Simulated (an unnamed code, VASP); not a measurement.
One calculation of GeSb4Te4, two programs

The input INCAR:

```
ALGO = Normal
EDIFF = 1E-6
ENCUT = 520
GGA = PS
ISIF = 2
ISMEAR = 0
LASPH = T
LCHARG = T
LELF = T
LREAL = F
LVHAR = T
LWAVE = F
NBANDS = 39
NELM = 80
PREC = Accurate
SIGMA = 0.15
```

File KPOINTS:

```
k-points
0
Gamma
  12 12 4
```

The input POSCAR:

```
GeSb4Te4
1.0
    4.2666100355      0.0000000000      0.0000000000
   -2.1333050177      3.6949926788      0.0000000000
    0.0000000000      0.0000000000     15.6461701214
Ge Sb Te
1 4 4
Direct
    0.0000000000      0.0000000000      0.0000000000
    0.3333333333      0.6666666667      0.5458633036
    0.6666666667      0.3333333333      0.4541366964
    0.6666666667      0.3333333333      0.7873570402
    0.3333333333      0.6666666667      0.2126429598
    0.3333333333      0.6666666667      0.9032211307
    0.6666666667      0.3333333333      0.0967788693
    0.0000000000      0.0000000000      0.6867444281
    0.0000000000      0.0000000000      0.3132555719
```

Input for the unnamed code:

```yaml
crystal:
  lattice:
    - [4.2666100355, 0.0, 0.0]
    - [-2.1333050177, 3.6949926788, 0.0]
    - [0.0, 0.0, 15.6461701214]
  atoms:
    - { symbol: Ge, position: [0.0, 0.0, 0.0] }
    - { symbol: Sb, position: [0.3333333333, 0.6666666667, 0.5458633036] }
    - { symbol: Sb, position: [0.6666666667, 0.3333333333, 0.4541366964] }
    - { symbol: Sb, position: [0.6666666667, 0.3333333333, 0.7873570402] }
    - { symbol: Sb, position: [0.3333333333, 0.6666666667, 0.2126429598] }
    - { symbol: Te, position: [0.3333333333, 0.6666666667, 0.9032211307] }
    - { symbol: Te, position: [0.6666666667, 0.3333333333, 0.0967788693] }
    - { symbol: Te, position: [0.0, 0.0, 0.6867444281] }
    - { symbol: Te, position: [0.0, 0.0, 0.3132555719] }
basis:
  ecutwfc: 420
kpoints:
  mp_grid: { grid: [12, 12, 4] }
hamiltonian:
  xc: pbesol
scf:
  occupations: { method: gaussian, width: 0.15 }
output:
  forces: true
  stress: true
  eigenvalues: true
```

Change from the starting cell: strain +0.000 along x and y, -0.080 along z, atoms carried along.

Alike in both runs: task single point; functional PBEsol; k mesh 12 × 12 × 4; occupations gaussian, width 0.15 eV; no spin polarisation.

```csv
,VASP,unnamed code
version,VASP 6.6.1,unnamed code
potentials or method,"VASP PAW PBE potentials, release 64 (Ge_d, Sb, Te)","scalar-relativistic, plane waves, PAW"
plane-wave cutoff (eV),520,420
valence electrons in the cell,58,138
```

```csv
,VASP,unnamed code,unnamed code less VASP
gap on the k mesh at the Fermi level (eV),none,none,-
pressure (GPa),5.7,5.5,-0.17
"traceless stress, the component that is largest in VASP (GPa)",1.73,1.78,+0.048
rms of the force components (eV/Å),0.262,0.237,-0.0251
```

VASP's potentials were made for PBE, not for PBEsol. Atom by atom the forces differ by 0.026 eV/Å (rms over components). A gap of «none» marks a metal or a gap that the smearing closes. The functional is the same, so the differences come from potentials, cutoffs and numerics. VASP's potentials hold 58 valence electrons a cell and the unnamed code's 138, so a difference there can come from the potentials and not from the codes.

Neither program's run includes spin-orbit coupling.

Run times:

- unnamed code: 48 s of wall time on 2 threads of an Arm Neoverse V1, started by `dft run input.yaml --threads 2 --pin off --max-ram 5120MiB --backend cpu --events-out ev --progress --plain --runs-dir out`.

Each run was timed once on a shared host, so it is rough. A run may also have computed things that aren't shown. The unnamed code was a development build. These times show the scale of the cost.
